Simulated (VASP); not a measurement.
# V3MoS8 (P3m1) in VASP: further runs

Runs on V3MoS8. Level: PBE. Tasks: single point.

Program: VASP 6.6.1. These are calculated values, not measurements. Logs are shortened: lines on timing, memory, paths and dates and some standing lists are left out, and cuts for length are marked.

## 1. The cell of the first run

Symmetry: P3m1, No. 156, trigonal system. The conventional cell has a = 3.188 Å, b = 3.188 Å, c = 26.609 Å, α = 90.00°, β = 90.00°, γ = 120.00°. V (site symmetry 3m) has 6 S at 2.36 to 2.37 Å and 6 V at 3.19 Å within 3.2 Å. V (site symmetry 3m) has 6 S at 2.36 Å and 6 V at 3.19 Å within 3.2 Å. V (site symmetry 3m) has 6 S at 2.36 Å and 6 V at 3.19 Å within 3.2 Å. Mo (site symmetry 3m) has 6 S at 2.41 Å and 6 Mo at 3.19 Å within 3.2 Å. Within 3.2 Å of S (site symmetry 3m) lie 3 V at 2.36 Å and 7 S at 2.97 to 3.19 Å. S (site symmetry 3m) has 3 V at 2.36 Å and 7 S at 2.97 to 3.19 Å within 3.2 Å. S (site symmetry 3m) has 3 V at 2.37 Å and 7 S at 2.97 to 3.19 Å within 3.2 Å. Within 3.2 Å of S (site symmetry 3m) lie 3 Mo at 2.41 Å and 7 S at 3.12 to 3.19 Å.

## 2. Single point, PBE, collinear spin, ferrimagnetic start

INCAR

```
SYSTEM = V3MoS8
PREC     = Accurate       ! precision mode
ENCUT    = 520            ! plane-wave cutoff, eV
EDIFF    = 1E-6           ! SCF threshold, eV
ISMEAR   = 0              ! smearing method
SIGMA    = 0.1            ! smearing width, eV
LREAL    = .False.        ! projectors in reciprocal space
LASPH    = .True.         ! aspherical terms in the spheres
NELM     = 150            ! most SCF steps
ALGO     = Normal         ! electronic algorithm
ISIF     = 2              ! what is computed and relaxed
LWAVE    = .False.        ! write WAVECAR
LCHARG   = .False.        ! write CHGCAR
ISPIN    = 2              ! spin polarisation
MAGMOM   = 2 2 -2 -1 0 0 0 0 0 0 0 0 ! initial moments
LORBIT   = 11             ! projections on sites
LMAXMIX  = 4              ! l up to which the mixer works
GGA      = PE             ! functional
NBANDS   = 66             ! bands
```

KPOINTS

```
regular mesh
0
Gamma
  6 6 1
  0 0 0
```

POSCAR

```
V3MoS8
1.0
    3.1881375248      0.0000000000      0.0000000000
   -1.5940687624      2.7610080873      0.0000000000
    0.0000000000      0.0000000000     26.6085943712
V Mo S
3 1 8
Direct
    0.3333333333      0.6666666667      0.0005047630
    0.6666666667      0.3333333333      0.2481853415
    0.6666666667      0.3333333333      0.7513920575
    0.3333333333      0.6666666667      0.4999178840
    0.3333333333      0.6666666667      0.1924195318
    0.3333333333      0.6666666667      0.6956038319
    0.6666666667      0.3333333333      0.9446580198
    0.6666666667      0.3333333333      0.4412605614
    0.3333333333      0.6666666667      0.3039896014
    0.3333333333      0.6666666667      0.8071908004
    0.6666666667      0.3333333333      0.0563056921
    0.6666666667      0.3333333333      0.5585719153
```

Potentials or basis: VASP PAW PBE potentials, release 64 (V_sv, Mo_sv, S).

Command:

```
$ cat potpaw_PBE.64/V_sv/POTCAR potpaw_PBE.64/Mo_sv/POTCAR potpaw_PBE.64/S/POTCAR > POTCAR
$ mpirun -np 1 vasp_std > vasp.out
```

OUTCAR:

```text
SYSTEM = V3MoS8
   PREC = Accurate
   ENCUT = 520
   EDIFF = 1E-6
   ISMEAR = 0
   LREAL = .False.
   LASPH = .True.
   NELM = 150
   ISIF = 2
   ISPIN = 2
   LORBIT = 11
   GGA = PE

 ion  position               nearest neighbor table
   1  0.333  0.667  0.001-  11 2.36  11 2.36  11 2.36   7 2.37   7 2.37   7 2.37
   2  0.667  0.333  0.248-   5 2.36   5 2.36   5 2.36   9 2.36   9 2.36   9 2.36
   3  0.667  0.333  0.751-   6 2.36   6 2.36   6 2.36  10 2.36  10 2.36  10 2.36
   4  0.333  0.667  0.500-  12 2.41  12 2.41  12 2.41   8 2.41   8 2.41   8 2.41
   5  0.333  0.667  0.192-   2 2.36   2 2.36   2 2.36
   6  0.333  0.667  0.696-   3 2.36   3 2.36   3 2.36
   7  0.667  0.333  0.945-   1 2.37   1 2.37   1 2.37
   8  0.667  0.333  0.441-   4 2.41   4 2.41   4 2.41
   9  0.333  0.667  0.304-   2 2.36   2 2.36   2 2.36
  10  0.333  0.667  0.807-   3 2.36   3 2.36   3 2.36
  11  0.667  0.333  0.056-   1 2.36   1 2.36   1 2.36
  12  0.667  0.333  0.559-   4 2.41   4 2.41   4 2.41

  LATTYP: Found a hexagonal cell.
 ALAT       =     3.1881375248
 C/A-ratio  =     8.3461250226

  Lattice vectors:

 A1 = (   3.1881375248,   0.0000000000,   0.0000000000)
 A2 = (  -1.5940687624,   2.7610080873,   0.0000000000)
 A3 = (   0.0000000000,   0.0000000000,  26.6085943712)

Analysis of symmetry for initial positions (statically):
=====================================================================
 Subroutine PRICEL returns:
 Original cell was already a primitive cell.

 Routine SETGRP: Setting up the symmetry group for a
 hexagonal supercell.

 Subroutine GETGRP returns: Found  6 space group operations
 (whereof  6 operations were pure point group operations)
 out of a pool of 24 trial point group operations.

The static configuration has the point symmetry C_3v.

Analysis of symmetry for dynamics (positions and initial velocities):
=====================================================================
 Subroutine PRICEL returns:
 Original cell was already a primitive cell.

 Routine SETGRP: Setting up the symmetry group for a
 hexagonal supercell.

 Subroutine GETGRP returns: Found  6 space group operations
 (whereof  6 operations were pure point group operations)
 out of a pool of 24 trial point group operations.

The dynamic configuration has the point symmetry C_3v.

Analysis of structural, dynamic, and magnetic symmetry:
=====================================================================
 Subroutine PRICEL returns:
 Original cell was already a primitive cell.

 Routine SETGRP: Setting up the symmetry group for a
 hexagonal supercell.

 Subroutine GETGRP returns: Found  6 space group operations
 (whereof  6 operations were pure point group operations)
 out of a pool of 24 trial point group operations.

The overall configuration has the point symmetry C_3v.

 Subroutine INISYM returns: Found  6 space group operations
 (whereof  6 operations are pure point group operations),
 and found     1 'primitive' translations

----------------------------------------------------------------------------------------

                                     Primitive cell

  volume of cell :     234.2214

  direct lattice vectors                    reciprocal lattice vectors
     3.188137525  0.000000000  0.000000000     0.313662755  0.181093276  0.000000000
    -1.594068762  2.761008087  0.000000000     0.000000000  0.362186552  0.000000000
     0.000000000  0.000000000 26.608594371     0.000000000  0.000000000  0.037581842

  length of vectors
     3.188137525  3.188137525 26.608594371     0.362186552  0.362186552  0.037581842

  position of ions in fractional coordinates (direct lattice)
     0.333333333  0.666666667  0.000504763
     0.666666667  0.333333333  0.248185341
[... 69 lines left out ...]
 SYSTEM =  V3MoS8
   PREC   = accura    normal or accurate (medium, high low for compatibility)
   ISTART =      0    job   : 0-new  1-cont  2-samecut
   ICHARG =      2    charge: 1-file 2-atom 10-const
   ISPIN  =      2    spin polarized calculation?
   LNONCOLLINEAR =      F non collinear calculations
   LSORBIT =      F    spin-orbit coupling
   LASPH  =      T    aspherical Exc in radial PAW
   ENCUT  =  520.0 eV  38.22 Ry    6.18 a.u.   5.93  5.93 49.47*2*pi/ulx,y,z
   NELM   =    150;   NELMIN=  2; NELMDL= -5     # of ELM steps
   EDIFF  = 0.1E-05   stopping-criterion for ELM
   LREAL  =      F    real-space projection
   EDIFFG = 0.1E-04   stopping-criterion for IOM
   NSW    =      0    number of steps for IOM
   IBRION =     -1    ionic relax: 0-MD 1-quasi-New 2-CG
   NFREE  =      0    steps in history (QN), initial steepest desc. (CG)
   ISIF   =      2    stress and relaxation
   ISYM   =      2    0-nonsym 1-usesym 2-fastsym
   POTIM  = 0.5000    time-step for ionic-motion
   TEBEG  =    0.0;   TEEND  =   0.0 temperature during run
   PSTRESS=    0.0 pullay stress
   NELECT =     101.0000    total number of electrons
   NUPDOWN=      -1.0000    fix difference up-down
   EMIN   =  10.00;   EMAX   =-10.00  energy-range for DOS
   EFERMI =   0.00;   METHOD = LEGACY
   ISMEAR =     0;   SIGMA  =   0.10  broadening in eV -4-tet -1-fermi 0-gaus
   EFERMI_NEDOS =   21; number of points for ismear=-14 and -15
   IALGO  =     38    algorithm
   IMIX   =      4    mixing-type and parameters
     AMIX     =   0.40;   BMIX     =  1.00
     AMIX_MAG =   1.60;   BMIX_MAG =  1.00
  volume/ion in A,a.u.               =      19.52       131.72
  Fermi-wavevector in a.u.,A,eV,Ry     =   1.236820  2.337250 20.813145  1.529723
  Thomas-Fermi vector in A             =   2.371412
   LORBIT       =     11    0 simple, 1 ext, 2 COOP (PROOUT), +10 PAW based schemes
   GGA     = PE    functional components
   LHFCALC =     F    Hartree Fock is set to
   AEXX    =    0.0000 exact exchange contribution
   IVDW    =     0    specifies the selected vdW correction
   LEPSILON=     F    determine dielectric tensor
   LRPA    =     F    only Hartree local field effects (RPA)
 spin polarized calculation
 Gauss-broadening in eV      SIGMA  =   0.10
  energy-cutoff  :      520.00
  volume of cell :      234.22
 maximum number of plane-waves:      6342
 NGX is ok and might be reduce to    24

 number of electron     101.0000029 magnetization       0.9220433

 Free energy of the ion-electron system (eV)
  ---------------------------------------------------
  ext. energy  EPLUGINS =         0.00000000
  ---------------------------------------------------
  free energy    TOTEN  =       -81.49641273 eV

  energy without entropy =      -81.48118390  energy(sigma->0) =      -81.48879831

 E-fermi :   4.9968     XC(G=0):  -9.8658

 val. band max:        4.9099900506   @ k =   0.3333   0.3333   0.0000
 cond. band min:       5.0400776347   @ k =   0.5000   0.0000   0.0000
 fundamental gap:      0.1300875841
 Fermi energy:         4.9968370705

 spin component 1

 k-point     1 :       0.0000    0.0000    0.0000
  band No.  band energies     occupation
      1     -59.8206      1.00000
      2     -59.8189      1.00000
      3     -58.9568      1.00000
      4     -56.1049      1.00000
      5     -33.6456      1.00000
      6     -33.6456      1.00000
[... 444 lines left out ...]
     61       7.6718      0.00000
     62       7.8675      0.00000
 Fermi energy:         4.9968370705

 spin component 2

 k-point     1 :       0.0000    0.0000    0.0000
  band No.  band energies     occupation
      1     -59.8250      1.00000
      2     -58.9561      1.00000
      3     -58.9537      1.00000
      4     -56.1060      1.00000
      5     -33.6506      1.00000
      6     -33.6506      1.00000
[... 444 lines left out ...]
     61       7.8688      0.00000
     62       7.8728      0.00000
 [bands above 62 left out]

------------------------ aborting loop because EDIFF is reached ----------------------------------------

  FORCE on cell =-STRESS in cart. coord.  units (eV):
  Direction    XX          YY          ZZ          XY          YZ          ZX
  --------------------------------------------------------------------------------------
  -------------------------------------------------------------------------------------
  Total       -0.4635183     -0.4635183      0.3587937      0.0000000      0.0000000     -0.0000000
  in kB       -3.1706682     -3.1706682      2.4543061      0.0000000      0.0000000     -0.0000000
  external PRESSURE =      -1.2956767 kB  Pullay stress =       0.0000000 kB

 VOLUME and BASIS-vectors are now :
 -----------------------------------------------------------------------------
  energy-cutoff  :      520.00
  volume of cell :      234.22
      direct lattice vectors                 reciprocal lattice vectors
     3.188137525  0.000000000  0.000000000     0.313662755  0.181093276  0.000000000
    -1.594068762  2.761008087  0.000000000     0.000000000  0.362186552  0.000000000
     0.000000000  0.000000000 26.608594371     0.000000000  0.000000000  0.037581842

 POSITION                                       TOTAL-FORCE (eV/Angst)
 -----------------------------------------------------------------------------------
     -0.00000      1.84067      0.01343        -0.000000     -0.000000     -0.006245
      1.59407      0.92034      6.60386        -0.000000      0.000000      0.003742
      1.59407      0.92034     19.99349         0.000000     -0.000000      0.003488
     -0.00000      1.84067     13.30211         0.000000      0.000000     -0.000262
     -0.00000      1.84067      5.12001         0.000000     -0.000000     -0.027087
     -0.00000      1.84067     18.50904        -0.000000     -0.000000     -0.027243
      1.59407      0.92034     25.13602         0.000000      0.000000     -0.005898
      1.59407      0.92034     11.74132        -0.000000     -0.000000      0.022105
     -0.00000      1.84067      8.08874         0.000000     -0.000000      0.024903
     -0.00000      1.84067     21.47821        -0.000000     -0.000000      0.023035
      1.59407      0.92034      1.49822         0.000000     -0.000000      0.011718
      1.59407      0.92034     14.86281         0.000000     -0.000000     -0.022255
 -----------------------------------------------------------------------------------
    total drift:                               -0.000000      0.000000      0.001313

  FREE ENERGIE OF THE ION-ELECTRON SYSTEM (eV)
  ---------------------------------------------------
  free  energy   TOTEN  =       -81.4964127272 eV

  energy  without entropy=      -81.4811838982  energy(sigma->0) =      -81.48879831

 total charge

# of ion       s       p       d       tot
------------------------------------------
    1        2.247   6.240   3.047  11.534
    2        2.247   6.241   3.047  11.534
    3        2.247   6.241   3.047  11.534
    4        2.288   6.215   3.926  12.430
    5        1.365   2.336   0.000   3.701
    6        1.364   2.338   0.000   3.703
    7        1.365   2.336   0.000   3.701
    8        1.364   2.335   0.000   3.698
    9        1.364   2.338   0.000   3.702
   10        1.365   2.336   0.000   3.701
   11        1.365   2.336   0.000   3.701
   12        1.364   2.335   0.000   3.699
--------------------------------------------------
tot         19.944  43.627  13.067  76.639

 magnetization (x)

# of ion       s       p       d       tot
------------------------------------------
    1        0.011   0.013   0.856   0.879
    2        0.011   0.013   0.852   0.876
    3       -0.011  -0.013  -0.857  -0.881
    4       -0.000  -0.000  -0.002  -0.002
    5       -0.001  -0.040   0.000  -0.040
    6        0.001   0.041   0.000   0.042
    7       -0.001  -0.041   0.000  -0.041
    8        0.000  -0.000   0.000  -0.000
    9       -0.001  -0.041   0.000  -0.042
   10        0.001   0.040   0.000   0.040
   11       -0.001  -0.041   0.000  -0.042
   12       -0.000   0.000   0.000   0.000
--------------------------------------------------
tot          0.009  -0.069   0.849   0.789
```

Run time: 6.9 min. Hardware: 1 thread of Intel Xeon Platinum 8488C (Sapphire Rapids), shared host; peak memory 0.5 GiB.

What came out:

```
Free energy                                           : -81.4964 eV
Pressure                                              : -0.1 GPa
Largest force                                         : 0.027 eV/Å
Net moment                                            : 0.92 μB per cell
Site moments                                          : V +0.88, -0.88 (each value once); Mo -0.00; S -0.04, +0.04, -0.00, +0.00 (each value once) μB
Valence electrons inside the program's atomic spheres : V 11.53; Mo 12.43; S 3.70
```

Forces on the atoms (eV/Å):
```
V    0.000  0.000 -0.006
V    0.000  0.000  0.004
V    0.000  0.000  0.003
Mo   0.000  0.000  0.000
S    0.000  0.000 -0.027
S    0.000  0.000 -0.027
S    0.000  0.000 -0.006
S    0.000  0.000  0.022
S    0.000  0.000  0.025
S    0.000  0.000  0.023
S    0.000  0.000  0.012
S    0.000  0.000 -0.022
```

Levels at points of the mesh, in eV from the Fermi level:
Spin up:
| k point | band 47 | band 48 | band 49 | band 50 | band 51 | band 52 | band 53 | band 54 | band 55 | band 56 |
| --- | --- | --- | --- | --- | --- | --- | --- | --- | --- | --- |
| (0.00, 0.00, 0.00) | -0.89 | -0.85 | -0.21 | 0.10 | 0.25 | 1.10 | 2.47 | 2.47 | 2.47 | 2.47 |
| (0.50, 0.00, 0.00) | -1.10 | -1.06 | -0.86 | -0.74 | -0.71 | 0.07 | 1.10 | 1.11 | 1.37 | 1.39 |
Spin down:
| k point | band 48 | band 49 | band 50 | band 51 | band 52 | band 53 |
| --- | --- | --- | --- | --- | --- | --- |
| (0.00, 0.00, 0.00) | -0.85 | -0.18 | 0.18 | 0.98 | 1.21 | 2.47 |
| (0.50, 0.00, 0.00) | -1.05 | -0.86 | -0.73 | 0.04 | 0.10 | 1.10 |

Caveat: the k points lie up to 0.38 Å⁻¹ apart; this functional lacks dispersion, which binds layers or chains, so the pressure and a relaxed spacing across them are unreliable. With open d or f shells a metallic result of PBE can be an artefact of self-interaction; +U or a hybrid may open a gap.

## 3. Single point, PBE, collinear spin, ferrimagnetic start

This run uses another cell than the first one, of 20.21 Å³/atom.

INCAR

```
PREC = Accurate
ENCUT = 520
EDIFF = 1E-6
ISMEAR = 0
SIGMA = 0.2
LREAL = F
LASPH = T
NELM = 150
ALGO = Normal
ISIF = 2
LWAVE = F
LCHARG = F
ISPIN = 2
MAGMOM = 0.85 0.84 -0.85 0 0 0 0 0 0 0 0 0
LORBIT = 11
LMAXMIX = 4
GGA = PE
NBANDS = 66
```

KPOINTS

```
regular mesh
0
Gamma
  6 6 1
```

POSCAR

```
V3MoS8
1.0
    3.1819766801      0.0000000000      0.0000000000
   -1.5909883401      2.7556726392      0.0000000000
    0.0000000000      0.0000000000     27.6560477662
V Mo S
3 1 8
Direct
    0.3333333333      0.6666666667      0.0009662844
    0.6666666667      0.3333333333      0.2474062644
    0.6666666667      0.3333333333      0.7515998041
    0.3333333333      0.6666666667      0.5000253301
    0.3333333333      0.6666666667      0.1936443951
    0.3333333333      0.6666666667      0.6978148530
    0.6666666667      0.3333333333      0.9471423313
    0.6666666667      0.3333333333      0.4435131750
    0.3333333333      0.6666666667      0.3012205891
    0.3333333333      0.6666666667      0.8053964246
    0.6666666667      0.3333333333      0.0547390109
    0.6666666667      0.3333333333      0.5565315379
```

Potentials or basis: VASP PAW PBE potentials, release 64 (V_sv, Mo_sv, S).

Command:

```
$ cat potpaw_PBE.64/V_sv/POTCAR potpaw_PBE.64/Mo_sv/POTCAR potpaw_PBE.64/S/POTCAR > POTCAR
$ mpirun -np 1 vasp_std > vasp.out
```

It took 6.7 min on 1 thread of Intel Xeon Platinum 8488C (Sapphire Rapids), shared host; peak memory 0.52 GiB.

Results (log left out):

* Free energy: -81.5341 eV
* Pressure: -0.3 GPa
* Largest force: 0.035 eV/Å
* Net moment: 0.78 μB per cell
* Site moments: V +0.76, +0.75, -0.76; Mo -0.00; S -0.04, +0.04, -0.00, +0.00 (each value once) μB
* Valence electrons inside the program's atomic spheres: V 11.53, 11.54 (each value once); Mo 12.43; S 3.70

Forces in eV/Å, atoms in the order of the input:
```
V    0.000  0.000 -0.003
V    0.000  0.000 -0.002
V    0.000  0.000  0.007
Mo   0.000  0.000 -0.002
S    0.000  0.000  0.035
S    0.000  0.000  0.029
S    0.000  0.000  0.035
S    0.000  0.000  0.003
S    0.000  0.000 -0.033
S    0.000  0.000 -0.035
S    0.000  0.000 -0.032
S    0.000  0.000 -0.002
```

Levels at points of the mesh, in eV from the Fermi level:
Spin up:
| k point | band 47 | band 48 | band 49 | band 50 | band 51 | band 52 | band 53 | band 54 | band 55 | band 56 |
| --- | --- | --- | --- | --- | --- | --- | --- | --- | --- | --- |
| (0.00, 0.00, 0.00) | -0.85 | -0.85 | -0.21 | 0.12 | 0.28 | 1.00 | 2.53 | 2.53 | 2.53 | 2.53 |
| (0.50, 0.00, 0.00) | -1.04 | -1.00 | -0.85 | -0.65 | -0.62 | 0.04 | 1.21 | 1.21 | 1.49 | 1.51 |
Spin down:
```
           k point  band 47  band 48  band 49  band 50  band 51  band 52  band 53  band 54
(0.00, 0.00, 0.00)    -0.85    -0.85    -0.20     0.20     0.90     1.10     2.53     2.53
(0.50, 0.00, 0.00)    -1.01    -0.99    -0.85    -0.64     0.02     0.06     1.21     1.49
```

Caveat: the k points lie up to 0.38 Å⁻¹ apart; this functional lacks dispersion, which binds layers or chains, so the pressure and a relaxed spacing across them are unreliable.
